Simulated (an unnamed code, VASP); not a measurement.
**Two plane-wave programs on CrO2**

```
Cr O
1.0
     4.42100    0.00000    0.00000
     0.00000    4.42100    0.00000
     0.00000    0.00000    2.91700
Cr O
2 4
Direct
  0.50000 0.50000 0.50000
  0.00000 0.00000 0.00000
  0.80100 0.19900 0.50000
  0.69900 0.69900 0.00000
  0.19900 0.80100 0.50000
  0.30100 0.30100 0.00000
```

Alike in both runs: task single point; functional PBE; k mesh 6 × 6 × 9; occupations fermi-dirac, width 0.05 eV; collinear spin.

|  | VASP | unnamed code |
| --- | --- | --- |
| version | VASP 6.6.1 | unnamed code |
| potentials or method | VASP PAW PBE potentials, release 64 (Cr_pv, O) | unnamed-code PAW |
| plane-wave cutoff (eV) | 520 | 420 |
| valence electrons in the cell | 48 | 52 |

|  | VASP | unnamed code | unnamed code less VASP |
| --- | --- | --- | --- |
| gap on the k mesh at the Fermi level (eV) | none | none | - |
| pressure (GPa) | 3.0 | 2.4 | -0.65 |
| traceless stress, the component that is largest in VASP (GPa) | -0.58 | -0.70 | -0.125 |
| rms of the force components (eV/Å) | 0.123 | 0.130 | +0.0072 |
| net moment per atom (μB) | 0.67 | 0.67 | 0.000 |
| size of the moment on the site where the two differ most (μB) | 2.10 | 1.72 | -0.372 |

Site moments also hang on the region over which each program counts them. Atom by atom the forces differ by 0.007 eV/Å (rms over components). A gap of «none» marks a metal or a gap that the smearing closes. VASP's potentials hold 48 valence electrons a cell and the unnamed code's 52, so a difference there can come from the potentials and not from the codes.

Time and hardware:

- unnamed code: 15 s of wall time on 2 threads of an Arm Neoverse V2, started by `dft run input.yaml --threads 2 --pin off --max-ram 5632MiB --backend cpu --events-out ev --progress --plain --runs-dir out`.

Each time is that of a single run on a host shared with other jobs, which can slow it. A time includes anything else that the run computed. The unnamed code was a development build. These times show the scale of the cost.
